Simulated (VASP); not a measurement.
Set up this calculation in VASP 6.6.1, as the native input.

```
Task                   : relaxation of shape and atoms at fixed volume
Functional             : LDA
Potentials or basis    : VASP PAW LDA potentials, release 64 (C)
Cutoff                 : 600 eV
k mesh                 : 18 × 18 × 6
Occupations            : gaussian, width 0.1 eV
Spin                   : no spin polarisation
Dipole correction      : no
Further INCAR settings : ALGO = Fast; EDIFF = 1e-06; IBRION = 2; EDIFFG = -0.01; NSW = 50; ISIF = 4
```

The structure of C lies in POSCAR:

```
C
1.0
    1.2104227559     -2.0953538393      0.0000000000
    1.2104227559      2.0953538393      0.0000000000
    0.0000000000      0.0000000000      6.6672837608
C
4
Direct
    0.0833017589      0.9166982411      0.7500092796
    0.5833017589      0.4166982411      0.2499907204
    0.9166982411      0.0833017589      0.2499907204
    0.4166982411      0.5833017589      0.7500092796
```

These files were run (other wordings do the same):

INCAR

```
PREC     = Accurate       # precision mode
ENCUT    = 600            # plane-wave cutoff, eV
EDIFF    = 1E-6           # SCF threshold, eV
ISMEAR   = 0              # smearing method
SIGMA    = 0.1            # smearing width, eV
LREAL    = False          # projectors in reciprocal space
LASPH    = True           # aspherical terms in the spheres
NELM     = 60             # most SCF steps
ALGO     = Fast           # electronic algorithm
ISIF     = 4              # what is computed and relaxed
LWAVE    = False          # write WAVECAR
LCHARG   = False          # write CHGCAR
GGA      = CA             # functional
IBRION   = 2              # ionic algorithm
NSW      = 50             # ionic steps
EDIFFG   = -0.01          # ionic threshold
```

KPOINTS

```
regular mesh
0
Gamma
  18 18 6
```

Potentials or basis: VASP PAW LDA potentials, release 64 (C).

Launch:

```console
$ cat potpaw_LDA.64/C/POTCAR > POTCAR
$ mpirun -np 1 vasp_std > vasp.out
```

It gave:

* Energy gained by relaxing: 7.8 meV/atom
* Ionic steps: 3
* Pressure after relaxing: 0.6 GPa
* Band gap on the k mesh: zero (filled and empty bands touch)

Wall time 5.8 min on 1 thread of Oxide Virtual Turin-like Processor, with other jobs on the host, peak memory 0.21 GiB.
